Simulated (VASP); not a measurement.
# TiSe2 (P-3m1) in VASP: notebook

The runs below take TiSe2 through single point, with r2SCAN+D4+U, b88 exchange, pbe correlation.

Program: VASP 6.6.1. These are calculated values, not measurements. Logs are shortened: lines on timing, memory, paths and dates and some standing lists are left out, and cuts for length are marked.

**1. The cell of the first run**

It takes space group P-3m1 (No. 164, trigonal). The conventional cell has a = 3.488 Å, b = 3.488 Å, c = 5.923 Å, α = 90.00°, β = 90.00°, γ = 120.00°. Se (site symmetry 3m) has 3 Ti at 2.52 Å within 3.3 Å. Within 3.3 Å of Ti (site symmetry -3m) lie 6 Se at 2.52 Å.

**2. Single point, r2SCAN+D4+U (20.80 Å³/atom)**

The input, POSCAR:

```
TiSe2
1.0
    3.4882103600      0.0000000000      0.0000000000
   -1.7441051800      3.0208787855      0.0000000000
    0.0000000000      0.0000000000      5.9228549200
Se Ti
2 1
Direct
    0.6666666667      0.3333333333      0.7448000000
    0.3333333333      0.6666666667      0.2552000000
    0.0000000000      0.0000000000      0.0000000000
```

The input, INCAR.step1:

```
PREC = Accurate ; ENCUT = 550
ISMEAR = -1 ; SIGMA = 0.01
LREAL = False ; LASPH = True
NELM = 200 ; LMAXMIX = 4
LDAU = True ; LDAUTYPE = 2
LDAUL = -1 2 ; LDAUU = 0 3
LDAUJ = 0 0 ; NBANDS = 19
GGA = PE ; ALGO = Normal
EDIFF = 1E-5 ; LWAVE = True
LCHARG = False ; GGA_COMPAT = False
```

The input, INCAR.step2:

```
PREC = Accurate ; ENCUT = 550
EDIFF = 1E-6 ; ISMEAR = -1
SIGMA = 0.01 ; LREAL = False
LASPH = True ; NELM = 200
ALGO = Normal ; ISIF = 2
LWAVE = False ; LCHARG = False
LMAXMIX = 4 ; LDAU = True
LDAUTYPE = 2 ; LDAUL = -1 2
LDAUU = 0 3 ; LDAUJ = 0 0
LDAUPRINT = 1 ; METAGGA = R2SCAN
LMIXTAU = True ; IVDW = 13
VDW_S6 = 1.0 ; VDW_S8 = 0.6018749
VDW_A1 = 0.51559235 ; VDW_A2 = 5.77342911
NBANDS = 19 ; ISTART = 1
GGA_COMPAT = False
```

The input, KPOINTS:

```
Automatic mesh
0
Gamma
  9 9 5
```

Potentials or basis: VASP PAW PBE potentials, release 64 (Se, Ti_sv).

Launch:

```bash
> cat potpaw_PBE.64/Se/POTCAR potpaw_PBE.64/Ti_sv/POTCAR > POTCAR
> cp INCAR.step1 INCAR
> mpirun -np 1 vasp_std > vasp.out
> cp INCAR.step2 INCAR
> mpirun -np 1 vasp_std > vasp.out
```

OUTCAR:

```text
PREC = Accurate
   ENCUT = 550
   EDIFF = 1E-6
   ISMEAR = -1
   LREAL = False
   LASPH = True
   NELM = 200
   ISIF = 2
   METAGGA = R2SCAN
   IVDW = 13
   ISTART = 1

 ion  position               nearest neighbor table
   1  0.667  0.333  0.745-   3 2.52   3 2.52   3 2.52
   2  0.333  0.667  0.255-   3 2.52   3 2.52   3 2.52
   3  0.000  0.000  0.000-   1 2.52   2 2.52   2 2.52   1 2.52   1 2.52   2 2.52

  LATTYP: Found a hexagonal cell.
 ALAT       =     3.4882103600
 C/A-ratio  =     1.6979638006

  Lattice vectors:

 A1 = (   3.4882103600,   0.0000000000,   0.0000000000)
 A2 = (  -1.7441051800,   3.0208787855,   0.0000000000)
 A3 = (   0.0000000000,   0.0000000000,   5.9228549200)

Analysis of symmetry for initial positions (statically):
=====================================================================
 Subroutine PRICEL returns:
 Original cell was already a primitive cell.

 Routine SETGRP: Setting up the symmetry group for a
 hexagonal supercell.

 Subroutine GETGRP returns: Found 12 space group operations
 (whereof 12 operations were pure point group operations)
 out of a pool of 24 trial point group operations.

The static configuration has the point symmetry D_3d.

Analysis of symmetry for dynamics (positions and initial velocities):
=====================================================================
 Subroutine PRICEL returns:
 Original cell was already a primitive cell.

 Routine SETGRP: Setting up the symmetry group for a
 hexagonal supercell.

 Subroutine GETGRP returns: Found 12 space group operations
 (whereof 12 operations were pure point group operations)
 out of a pool of 24 trial point group operations.

The dynamic configuration has the point symmetry D_3d.

 Subroutine INISYM returns: Found 12 space group operations
 (whereof 12 operations are pure point group operations),
 and found     1 'primitive' translations

----------------------------------------------------------------------------------------

                                     Primitive cell

  volume of cell :      62.4119

  direct lattice vectors                    reciprocal lattice vectors
     3.488210360  0.000000000  0.000000000     0.286679958  0.165514751  0.000000000
    -1.744105180  3.020878785  0.000000000     0.000000000  0.331029502  0.000000000
     0.000000000  0.000000000  5.922854920     0.000000000  0.000000000  0.168837497

  length of vectors
     3.488210360  3.488210360  5.922854920     0.331029502  0.331029502  0.168837497

  position of ions in fractional coordinates (direct lattice)
     0.666666667  0.333333333  0.744800000
     0.333333333  0.666666667  0.255200000
     0.000000000  0.000000000  0.000000000

  ion indices of the primitive-cell ions
   primitive index   ion index
                 1           1
                 2           2
                 3           3

----------------------------------------------------------------------------------------

 KPOINTS: Automatic mesh

Automatic generation of k-mesh.
 Grid dimensions read from file:
 generate k-points for:    9    9    5

 Generating k-lattice:

  Cartesian coordinates                     Fractional coordinates (reciprocal lattice)
     0.031853329  0.018390528  0.000000000     0.111111111 -0.000000000  0.000000000
     0.000000000  0.036781056  0.000000000     0.000000000  0.111111111  0.000000000
     0.000000000  0.000000000  0.033767499     0.000000000  0.000000000  0.200000000

  Length of vectors
[... 39 lines left out ...]
   total plane-waves  NPLWV =  37632
   dimension x,y,z NGX =    28 NGY =   28 NGZ =   48
   dimension x,y,z NGXF=    56 NGYF=   56 NGZF=   96
   ions per type =               2   1
   NGX,Y,Z   is equivalent  to a cutoff of  13.34, 13.34, 13.47 a.u.
   NGXF,Y,Z  is equivalent  to a cutoff of  26.69, 26.69, 26.95 a.u.
 SYSTEM =  unknown system
   PREC   = accura    normal or accurate (medium, high low for compatibility)
   ISTART =      1    job   : 0-new  1-cont  2-samecut
   ICHARG =      0    charge: 1-file 2-atom 10-const
   ISPIN  =      1    spin polarized calculation?
   LNONCOLLINEAR =      F non collinear calculations
   LSORBIT =      F    spin-orbit coupling
   LASPH  =      T    aspherical Exc in radial PAW
   ENCUT  =  550.0 eV  40.42 Ry    6.36 a.u.   6.67  6.67 11.33*2*pi/ulx,y,z
   NELM   =    200;   NELMIN=  2; NELMDL=  0     # of ELM steps
   EDIFF  = 0.1E-05   stopping-criterion for ELM
   LREAL  =      F    real-space projection
   EDIFFG = 0.1E-04   stopping-criterion for IOM
   NSW    =      0    number of steps for IOM
   IBRION =     -1    ionic relax: 0-MD 1-quasi-New 2-CG
   NFREE  =      0    steps in history (QN), initial steepest desc. (CG)
   ISIF   =      2    stress and relaxation
   ISYM   =      2    0-nonsym 1-usesym 2-fastsym
   POTIM  = 0.5000    time-step for ionic-motion
   TEBEG  =    0.0;   TEEND  =   0.0 temperature during run
   PSTRESS=    0.0 pullay stress
   NELECT =      24.0000    total number of electrons
   NUPDOWN=      -1.0000    fix difference up-down
   EMIN   =  10.00;   EMAX   =-10.00  energy-range for DOS
   EFERMI =   0.00;   METHOD = LEGACY
   ISMEAR =    -1;   SIGMA  =   0.01  broadening in eV -4-tet -1-fermi 0-gaus
   EFERMI_NEDOS =   21; number of points for ismear=-14 and -15
   IALGO  =     38    algorithm
   IMIX   =      4    mixing-type and parameters
     AMIX     =   0.40;   BMIX     =  1.00
     AMIX_MAG =   1.60;   BMIX_MAG =  1.00
  volume/ion in A,a.u.               =      20.80       140.39
  Fermi-wavevector in a.u.,A,eV,Ry     =   1.190482  2.249685 19.282827  1.417248
  Thomas-Fermi vector in A             =   2.326566
   LORBIT       =      0    0 simple, 1 ext, 2 COOP (PROOUT), +10 PAW based schemes
 LDA+U is selected, type is set to LDAUTYPE =  2
   angular momentum for each species LDAUL =    -1    2
   U (eV)           for each species LDAUU =   0.0  3.0
   J (eV)           for each species LDAUJ =   0.0  0.0
   METAGGA = R2SCAN    functional components
   LHFCALC =     F    Hartree Fock is set to
   AEXX    =    0.0000 exact exchange contribution
   IVDW    =    13    specifies the selected vdW correction
   LEPSILON=     F    determine dielectric tensor
   LRPA    =     F    only Hartree local field effects (RPA)
 non-spin polarized calculation
  energy-cutoff  :      550.00
  volume of cell :       62.41
 maximum number of plane-waves:      1858
 NGX is ok and might be reduce to    28
   NGX = 13   NGY = 13   NGZ = 23

atom =   3  type =  2  l = 2

 onsite density matrix

spin component  1

  0.1509  0.0000 -0.0000 -0.0932  0.0000
  0.0000  0.2396  0.0000 -0.0000 -0.0932
 -0.0000  0.0000  0.0782 -0.0000 -0.0000
 -0.0932 -0.0000 -0.0000  0.2396  0.0000
  0.0000 -0.0932 -0.0000  0.0000  0.1509

spin component  2

  0.1509  0.0000 -0.0000 -0.0932  0.0000
  0.0000  0.2396  0.0000 -0.0000 -0.0932
 -0.0000  0.0000  0.0782 -0.0000 -0.0000
 -0.0932 -0.0000 -0.0000  0.2396  0.0000
  0.0000 -0.0932 -0.0000  0.0000  0.1509

 occupancies and eigenvectors

  o =  0.0782  v =  0.0000 -0.0000 -1.0000  0.0000 -0.0000  0.0000  0.0000  0.0000  0.0000  0.0000      0.0000  0.0000  0.0000  0.0000  0.0000  0.0000  0.0000  0.0000  0.0000  0.0000
  o =  0.0782  v =  0.0000  0.0000  0.0000  0.0000  0.0000  0.0000 -0.0000 -1.0000  0.0000 -0.0000      0.0000  0.0000  0.0000  0.0000  0.0000  0.0000  0.0000  0.0000  0.0000  0.0000
  o =  0.0920  v =  0.0000  0.5340 -0.0000  0.0000  0.8455  0.0000  0.0000  0.0000  0.0000  0.0000      0.0000  0.0000  0.0000  0.0000  0.0000  0.0000  0.0000  0.0000  0.0000  0.0000
  o =  0.0920  v =  0.0000  0.0000  0.0000  0.0000  0.0000  0.0000  0.5340 -0.0000  0.0000  0.8455      0.0000  0.0000  0.0000  0.0000  0.0000  0.0000  0.0000  0.0000  0.0000  0.0000
  o =  0.0920  v =  0.0000  0.0000  0.0000  0.0000  0.0000 -0.8455  0.0000 -0.0000 -0.5340  0.0000      0.0000  0.0000  0.0000  0.0000  0.0000  0.0000  0.0000  0.0000  0.0000  0.0000
  o =  0.0920  v = -0.8455  0.0000 -0.0000 -0.5340  0.0000  0.0000  0.0000  0.0000  0.0000  0.0000      0.0000  0.0000  0.0000  0.0000  0.0000  0.0000  0.0000  0.0000  0.0000  0.0000
  o =  0.2985  v =  0.0000  0.0000  0.0000  0.0000  0.0000  0.0000 -0.8455 -0.0000  0.0000  0.5340      0.0000  0.0000  0.0000  0.0000  0.0000  0.0000  0.0000  0.0000  0.0000  0.0000
  o =  0.2985  v =  0.0000 -0.8455 -0.0000  0.0000  0.5340  0.0000  0.0000  0.0000  0.0000  0.0000      0.0000  0.0000  0.0000  0.0000  0.0000  0.0000  0.0000  0.0000  0.0000  0.0000
  o =  0.2985  v = -0.5340  0.0000  0.0000  0.8455 -0.0000  0.0000  0.0000  0.0000  0.0000  0.0000      0.0000  0.0000  0.0000  0.0000  0.0000  0.0000  0.0000  0.0000  0.0000  0.0000
  o =  0.2985  v =  0.0000  0.0000  0.0000  0.0000  0.0000 -0.5340  0.0000  0.0000  0.8455 -0.0000      0.0000  0.0000  0.0000  0.0000  0.0000  0.0000  0.0000  0.0000  0.0000  0.0000

 number of electron      24.0000001 magnetization

 Free energy of the ion-electron system (eV)
  ---------------------------------------------------
  ext. energy  EPLUGINS =         0.00000000
  ---------------------------------------------------
  free energy    TOTEN  =       -43.36786617 eV

  energy without entropy =      -43.36777793  energy(sigma->0) =      -43.36782205

 E-fermi :   5.4958     XC(G=0): -10.7099

 val. band max:        5.4622393549   @ k =   0.0000   0.4444   0.4000
 cond. band min:       5.5266195149   @ k =   0.0000   0.0000   0.2000
 fundamental gap:      0.0643801599
 Fermi energy:         5.4957732930

 k-point     1 :       0.0000    0.0000    0.0000
  band No.  band energies     occupation
      1     -55.6244      2.00000
      2     -30.7795      2.00000
      3     -30.7648      2.00000
      4     -30.7648      2.00000
      5      -9.6544      2.00000
      6      -8.0111      2.00000
[... 505 lines left out ...]
      6      -7.8284      2.00000
[... 11 lines left out ...]
     18      12.9574      0.00000
     19      13.3148      0.00000

 [... further k-points ...]

------------------------ aborting loop because EDIFF is reached ----------------------------------------

  DFT-D4 for vdW energy calculation

  Edisp (eV):   -0.37524

  FORCE on cell =-STRESS in cart. coord.  units (eV):
  Direction    XX          YY          ZZ          XY          YZ          ZX
  --------------------------------------------------------------------------------------
  -------------------------------------------------------------------------------------
  Total       2.94930     2.94930     2.44062     0.00000     0.00000     0.00000
  in kB      75.71165    75.71165    62.65317     0.00000     0.00000     0.00000
  external pressure =       71.36 kB  Pullay stress =        0.00 kB

 VOLUME and BASIS-vectors are now :
 -----------------------------------------------------------------------------
  energy-cutoff  :      550.00
  volume of cell :       62.41
      direct lattice vectors                 reciprocal lattice vectors
     3.488210360  0.000000000  0.000000000     0.286679958  0.165514751  0.000000000
    -1.744105180  3.020878785  0.000000000     0.000000000  0.331029502  0.000000000
     0.000000000  0.000000000  5.922854920     0.000000000  0.000000000  0.168837497

 POSITION                                       TOTAL-FORCE (eV/Angst)
 -----------------------------------------------------------------------------------
      1.74411      1.00696      4.41134         0.000000      0.000000     -0.477720
     -0.00000      2.01392      1.51151         0.000000     -0.000000      0.477720
      0.00000      0.00000      0.00000        -0.000000      0.000000      0.000000
 -----------------------------------------------------------------------------------
    total drift:                                0.000000     -0.000000     -0.000000

  FREE ENERGIE OF THE ION-ELECTRON SYSTEM (eV)
  ---------------------------------------------------
  free  energy   TOTEN  =       -43.7431044686 eV

  energy  without entropy=      -43.7430162277  energy(sigma->0) =      -43.74306035
```

It took 4.8 min on 1 thread of Intel Xeon Platinum 8375C at 2.90GHz (Ice Lake), shared host; peak memory 0.23 GiB.

Results:

```
Free energy                : -43.7431 eV
Pressure                   : 7.1 GPa
Largest force              : 0.478 eV/Å
Band gap on the k mesh     : zero (bands 12 and 13 overlap by 0.15 eV)
Dispersion energy per atom : -0.125 eV
```

Forces on the atoms (eV/Å):
```
Se   0.000  0.000 -0.478
Se   0.000  0.000  0.478
Ti   0.000  0.000  0.000
```

Stress tensor (GPa, compression positive):
```
7.57 0.00 0.00
0.00 7.57 0.00
0.00 0.00 6.27
```

Levels at points of the mesh, in eV from the Fermi level:
```
           k point  band 8  band 9  band 10  band 11  band 12  band 13  band 14  band 15  band 16  band 17
(0.00, 0.00, 0.00)   -2.97   -2.97    -0.19     0.12     0.12     0.59     0.59     0.93     3.27     3.27
```

Eigenvalues of the final occupation matrices:
```tsv
site	spin	trace	eigenvalues
site 3 d	1	0.86	0.08 0.09 0.09 0.30 0.30
site 3 d	2	0.86	0.08 0.09 0.09 0.30 0.30
```

Caveat: the cell stands under pressure; the PAW data sets were made with another functional, which shifts forces and pressure a little; U without spin polarisation on a metal has little footing.

(Continued in part 2 of 2.)

The gap in the log of VASP goes by the Fermi energy; the results here count the filled bands.